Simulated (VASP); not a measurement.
# MgSe (F-43m) in VASP: a series of runs, part 2 of 3

VASP 6.6.1. The steps go on from the part before.

### 4 Single point, PBE

Input file INCAR:

```
SYSTEM = MgSe
ALGO = Normal
EDIFF = 1E-6
ENCUT = 600
GGA = PE
GGA_COMPAT = .False.
ISIF = 2
ISMEAR = 0
LASPH = .True.
LCHARG = .False.
LREAL = .False.
LWAVE = .False.
NBANDS = 11
NELM = 120
PREC = Accurate
SIGMA = 0.01
```

Input file KPOINTS:

```
k-points
0
Gamma
  4 4 4
  0 0 0
```

Input file POSCAR:

```
MgSe
1.0
    0.0000000000      2.9735406511      2.9735406511
    2.9735406511      0.0000000000      2.9735406511
    2.9735406511      2.9735406511      0.0000000000
Mg Se
1 1
Direct
    0.0000000000      0.0000000000      0.0000000000
    0.2500000000      0.2500000000      0.2500000000
```

Potentials or basis: VASP PAW PBE potentials, release 64 (Mg, Se).

The run is started by

```sh
$ cat potpaw_PBE.64/Mg/POTCAR potpaw_PBE.64/Se/POTCAR > POTCAR
$ mpirun -np 1 vasp_std > vasp.out
```

OUTCAR:

```text
SYSTEM = MgSe
   EDIFF = 1E-6
   ENCUT = 600
   GGA = PE
   ISIF = 2
   ISMEAR = 0
   LASPH = .True.
   LREAL = .False.
   NELM = 120
   PREC = Accurate

 ion  position               nearest neighbor table
   1  0.000  0.000  0.000-   2 2.58   2 2.58   2 2.58   2 2.58
   2  0.250  0.250  0.250-   1 2.58   1 2.58   1 2.58   1 2.58

  LATTYP: Found a face centered cubic cell.
 ALAT       =     5.9470813022

  Lattice vectors:

 A1 = (   0.0000000000,   2.9735406511,   2.9735406511)
 A2 = (   2.9735406511,   0.0000000000,   2.9735406511)
 A3 = (   2.9735406511,   2.9735406511,   0.0000000000)

Analysis of symmetry for initial positions (statically):
=====================================================================
 Subroutine PRICEL returns:
 Original cell was already a primitive cell.

 Routine SETGRP: Setting up the symmetry group for a
 face centered cubic supercell.

 Subroutine GETGRP returns: Found 24 space group operations
 (whereof 24 operations were pure point group operations)
 out of a pool of 48 trial point group operations.

The static configuration has the point symmetry T_d .

Analysis of symmetry for dynamics (positions and initial velocities):
[... 153 lines left out ...]
      2       0.6838      2.00000
      3       0.6838      2.00000
      4       0.6838      2.00000
      5       3.3177      0.00000
      6       7.7874      0.00000
      7       7.7874      0.00000
      8       7.7874      0.00000
      9      10.9610      0.00000
     10      10.9610      0.00000
     11      12.3406      0.00000
[... 85 lines left out ...]
 k-point     8 :      -0.2500    0.5000    0.2500
  band No.  band energies     occupation
      1     -10.1684      2.00000
      2      -1.7968      2.00000
      3      -1.1923      2.00000
      4      -0.7127      2.00000
      5       5.8825      0.00000
      6       7.8020      0.00000
      7       8.2112      0.00000
      8       8.3867      0.00000
      9      12.1835      0.00000
     10      13.5133      0.00000
     11      14.1646      0.00000

------------------------ aborting loop because EDIFF is reached ----------------------------------------

  FORCE on cell =-STRESS in cart. coord.  units (eV):
  Direction    XX          YY          ZZ          XY          YZ          ZX
  --------------------------------------------------------------------------------------
  -------------------------------------------------------------------------------------
  Total        0.3949660      0.3949660      0.3949660     -0.0000000     -0.0000000      0.0000000
  in kB       12.0342402     12.0342402     12.0342402     -0.0000000     -0.0000000      0.0000000
  external PRESSURE =      12.0342402 kB  Pullay stress =       0.0000000 kB

 VOLUME and BASIS-vectors are now :
 -----------------------------------------------------------------------------
  energy-cutoff  :      600.00
  volume of cell :       52.58
      direct lattice vectors                 reciprocal lattice vectors
     0.000000000  2.973540651  2.973540651    -0.168149711  0.168149711  0.168149711
     2.973540651  0.000000000  2.973540651     0.168149711 -0.168149711  0.168149711
     2.973540651  2.973540651  0.000000000     0.168149711  0.168149711 -0.168149711

 POSITION                                       TOTAL-FORCE (eV/Angst)
 -----------------------------------------------------------------------------------
      0.00000      0.00000      0.00000         0.000000      0.000000      0.000000
      1.48677      1.48677      1.48677        -0.000000     -0.000000     -0.000000
 -----------------------------------------------------------------------------------
    total drift:                                0.000000      0.000000      0.000000

  FREE ENERGIE OF THE ION-ELECTRON SYSTEM (eV)
  ---------------------------------------------------
  free  energy   TOTEN  =        -7.4943709504 eV

  energy  without entropy=       -7.4943709504  energy(sigma->0) =       -7.49437095
```

OSZICAR:

```text
N       E                     dE             d eps       ncg     rms          rms(c)
DAV:   1     0.283023627894E+02    0.28302E+02   -0.34832E+03   176   0.638E+02
DAV:   2    -0.571674214442E+01   -0.34019E+02   -0.32852E+02   205   0.975E+01
DAV:   3    -0.784025987712E+01   -0.21235E+01   -0.21211E+01   233   0.276E+01
DAV:   4    -0.785518924925E+01   -0.14929E-01   -0.14928E-01   206   0.274E+00
DAV:   5    -0.785532240162E+01   -0.13315E-03   -0.13315E-03   200   0.250E-01    0.300E+00
DAV:   6    -0.752477055950E+01    0.33055E+00   -0.67308E-01   194   0.294E+00    0.182E+00
DAV:   7    -0.748866258414E+01    0.36108E-01   -0.26303E-01   209   0.198E+00    0.103E+00
DAV:   8    -0.749448469225E+01   -0.58221E-02   -0.14669E-02   200   0.646E-01    0.377E-01
DAV:   9    -0.749424004418E+01    0.24465E-03   -0.52122E-04   209   0.112E-01    0.196E-01
DAV:  10    -0.749435932390E+01   -0.11928E-03   -0.51998E-04   197   0.974E-02    0.307E-02
DAV:  11    -0.749436915931E+01   -0.98354E-05   -0.57827E-05   209   0.301E-02    0.289E-02
DAV:  12    -0.749437090225E+01   -0.17429E-05   -0.86329E-06   209   0.125E-02    0.267E-03
DAV:  13    -0.749437095037E+01   -0.48121E-07   -0.13642E-07   142   0.202E-03
   1 F= -.74943710E+01 E0= -.74943710E+01  d E =-.294921E-43
```

stdout:

```text
POSCAR found type information on POSCAR MgSe
 POSCAR found :  2 types and       2 ions
 scaLAPACK will be used
 LDA part: xc-table for (Slater+PW92), standard interpolation
 POSCAR, INCAR and KPOINTS ok, starting setup
 FFT: planning ... GRIDC
 FFT: planning ... GRID_SOFT
 FFT: planning ... GRID
 WAVECAR not read
 entering main loop
```

It took 7.8 s on 1 thread of AMD EPYC 7R43 (Zen 3), shared host; peak memory 0.17 GiB.

Results:

```yaml
Free_energy: -7.4944 eV
Pressure: 1.2 GPa
Band_gap_on_the_k_mesh: 2.63 eV, direct
```

Caveat: the k points lie up to 0.46 Å⁻¹ apart. A hybrid or GW would open this gap; PBE tends to underestimate it.

### 5 Single point, LDA

Input file INCAR:

```
SYSTEM = MgSe
PREC = Accurate
ENCUT = 600
EDIFF = 1E-6
ISMEAR = 0
SIGMA = 0.01
LREAL = .False.
LASPH = .True.
NELM = 120
ALGO = Normal
ISIF = 2
LWAVE = .False.
LCHARG = .True.
GGA = CA
LELF = .True.
LVHAR = .True.
NBANDS = 11
GGA_COMPAT = .False.
```

Input file KPOINTS:

```
Automatic mesh
0
Gamma
  4 4 4
  0 0 0
```

POSCAR is that of step 4.

Potentials or basis: VASP PAW LDA potentials, release 64 (Mg, Se).

The run is started by

```sh
$ cat potpaw_LDA.64/Mg/POTCAR potpaw_LDA.64/Se/POTCAR > POTCAR
$ mpirun -np 1 vasp_std > vasp.out
```

OUTCAR:

```text
SYSTEM = MgSe
   PREC = Accurate
   ENCUT = 600
   EDIFF = 1E-6
   ISMEAR = 0
   LREAL = .False.
   LASPH = .True.
   NELM = 120
   ISIF = 2
   GGA = CA

 ion  position               nearest neighbor table
   1  0.000  0.000  0.000-   2 2.58   2 2.58   2 2.58   2 2.58
   2  0.250  0.250  0.250-   1 2.58   1 2.58   1 2.58   1 2.58

  LATTYP: Found a face centered cubic cell.
 ALAT       =     5.9470813022

  Lattice vectors:

 A1 = (   0.0000000000,   2.9735406511,   2.9735406511)
[... 279 lines left out ...]

------------------------ aborting loop because EDIFF is reached ----------------------------------------

  FORCE on cell =-STRESS in cart. coord.  units (eV):
  Direction    XX          YY          ZZ          XY          YZ          ZX
  --------------------------------------------------------------------------------------
  -------------------------------------------------------------------------------------
  Total       -0.6031299     -0.6031299     -0.6031299      0.0000000      0.0000000      0.0000000
  in kB      -18.3767956    -18.3767956    -18.3767956      0.0000000      0.0000000      0.0000000
  external PRESSURE =     -18.3767956 kB  Pullay stress =       0.0000000 kB

 VOLUME and BASIS-vectors are now :
 -----------------------------------------------------------------------------
  energy-cutoff  :      600.00
  volume of cell :       52.58
      direct lattice vectors                 reciprocal lattice vectors
     0.000000000  2.973540651  2.973540651    -0.168149711  0.168149711  0.168149711
     2.973540651  0.000000000  2.973540651     0.168149711 -0.168149711  0.168149711
     2.973540651  2.973540651  0.000000000     0.168149711  0.168149711 -0.168149711

 POSITION                                       TOTAL-FORCE (eV/Angst)
 -----------------------------------------------------------------------------------
      0.00000      0.00000      0.00000         0.000000      0.000000      0.000000
      1.48677      1.48677      1.48677        -0.000000     -0.000000     -0.000000
 -----------------------------------------------------------------------------------
    total drift:                                0.000000      0.000000      0.000000

  FREE ENERGIE OF THE ION-ELECTRON SYSTEM (eV)
  ---------------------------------------------------
  free  energy   TOTEN  =        -8.4329897309 eV

  energy  without entropy=       -8.4329897309  energy(sigma->0) =       -8.43298973
```

OSZICAR:

```text
N       E                     dE             d eps       ncg     rms          rms(c)
DAV:   1     0.271772030258E+02    0.27177E+02   -0.34952E+03   176   0.638E+02
DAV:   2    -0.668665163543E+01   -0.33864E+02   -0.32696E+02   205   0.972E+01
DAV:   3    -0.883811441772E+01   -0.21515E+01   -0.21490E+01   230   0.278E+01
DAV:   4    -0.885346772066E+01   -0.15353E-01   -0.15352E-01   209   0.275E+00
DAV:   5    -0.885357999042E+01   -0.11227E-03   -0.11227E-03   197   0.231E-01    0.304E+00
DAV:   6    -0.848803337293E+01    0.36555E+00   -0.74462E-01   197   0.300E+00    0.178E+00
DAV:   7    -0.843579266272E+01    0.52241E-01   -0.23820E-01   200   0.178E+00    0.986E-01
DAV:   8    -0.843331748743E+01    0.24752E-02   -0.10177E-02   203   0.498E-01    0.346E-01
DAV:   9    -0.843299176801E+01    0.32572E-03   -0.67346E-04   200   0.112E-01    0.170E-01
DAV:  10    -0.843298869397E+01    0.30740E-05   -0.16879E-04   206   0.548E-02    0.836E-03
DAV:  11    -0.843299002666E+01   -0.13327E-05   -0.31495E-06   203   0.908E-03    0.207E-02
DAV:  12    -0.843298973092E+01    0.29573E-06   -0.16096E-06   167   0.499E-03
   1 F= -.84329897E+01 E0= -.84329897E+01  d E =-.201897E-36
```

stdout:

```text
POSCAR found type information on POSCAR MgSe
 POSCAR found :  2 types and       2 ions
 scaLAPACK will be used
 LDA part: xc-table for (Slater(with rela. corr.)+CA(PZ))
 , standard interpolation
 POSCAR, INCAR and KPOINTS ok, starting setup
 FFT: planning ... GRIDC
 FFT: planning ... GRID_SOFT
 FFT: planning ... GRID
 WAVECAR not read
 entering main loop
```

It took 6.8 s on 1 thread of AMD EPYC 7R43 (Zen 3), shared host; peak memory 0.13 GiB.

What came out:

```
Free energy            : -8.4330 eV
Pressure               : -1.8 GPa
Band gap on the k mesh : 2.39 eV, direct
```

Levels at points of the mesh, in eV from the valence-band top:
| k point | band 2 | band 3 | band 4 | band 5 | band 6 | band 7 |
| --- | --- | --- | --- | --- | --- | --- |
| (0.00, 0.00, 0.00) | 0.00 | 0.00 | 0.00 | 2.39 | 6.97 | 6.97 |
| (0.50, 0.00, 0.00) | -3.27 | -0.37 | -0.37 | 4.01 | 6.79 | 6.79 |
| (0.50, 0.50, 0.00) | -2.99 | -1.13 | -1.13 | 3.25 | 4.71 | 10.47 |

Caveat: the k points lie up to 0.46 Å⁻¹ apart. Expect the measured gap to be larger: semilocal functionals such as LDA lack the derivative discontinuity.

(Part 2 of 3 ends here.)
